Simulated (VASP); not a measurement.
Here is a VASP 6.6.1 calculation.

The input INCAR:

```
PREC = Accurate
ENCUT = 600
EDIFF = 1E-7
ISMEAR = 0
SIGMA = 0.2
LREAL = False
LASPH = True
NELM = 200
ALGO = Normal
ISIF = 3
LWAVE = False
LCHARG = False
GGA = PE
IBRION = 2
NSW = 36
EDIFFG = -0.08
GGA_COMPAT = False
NELMIN = 4
LMAXMIX = 6
```

Contents of KPOINTS:

```
regular mesh
0
Gamma
  4 4 4
```

Contents of POSCAR:

```
Ho3N
1.0
    4.5710698700      0.0000000000      0.0000000000
    0.0000000000      4.5710698700      0.0000000000
    0.0000000000      0.0000000000      4.5710698700
Ho N
3 1
Direct
    0.5000000000      0.0000000000      0.0000000000
    0.0000000000      0.5000000000      0.0000000000
    0.0000000000      0.0000000000      0.5000000000
    0.0000000000      0.0000000000      0.0000000000
```

Potentials or basis: VASP PAW PBE potentials, release 64 (Ho_3, N), 4f in core.

The run is started by

```bash
$ cat potpaw_PBE.64/Ho_3/POTCAR potpaw_PBE.64/N/POTCAR > POTCAR
$ mpirun -np 1 vasp_std > vasp.out
```

Task: Predict the relaxed volume.

Result: 27.41 Å³/atom.

Task: Predict the band gap on the k mesh.

Result: Zero (bands 16 and 17 overlap by 1.42 eV).

Task: Predict the relaxed cell.

Result: a = 4.786 Å, b = 4.786 Å, c = 4.786 Å, α = 90.00°, β = 90.00°, γ = 90.00°.

The path:
```tsv
step	energy change (eV)	largest force (eV/Å)	pressure (GPa)	volume (Å³)
1	0.0000	0.0000	11.42	95.51
2	-0.2471	0.0000	-5.12	121.02
3	-0.4459	0.0000	-0.05	109.65
```

Caveat: spin-orbit coupling is left out, which moves the levels of the heavy elements; the 4f electrons are frozen in the core, so they carry no moment and show no levels; the run has no spin polarisation. Spin polarisation is off, so any magnetic state and its effect on volume and gap are missing.

The PBE cell relaxation behind this (4 atoms in its input) took 54 s of wall time on one MPI rank of Intel Xeon 6975P-C (Granite Rapids). The host was shared with other jobs, which can slow a run.
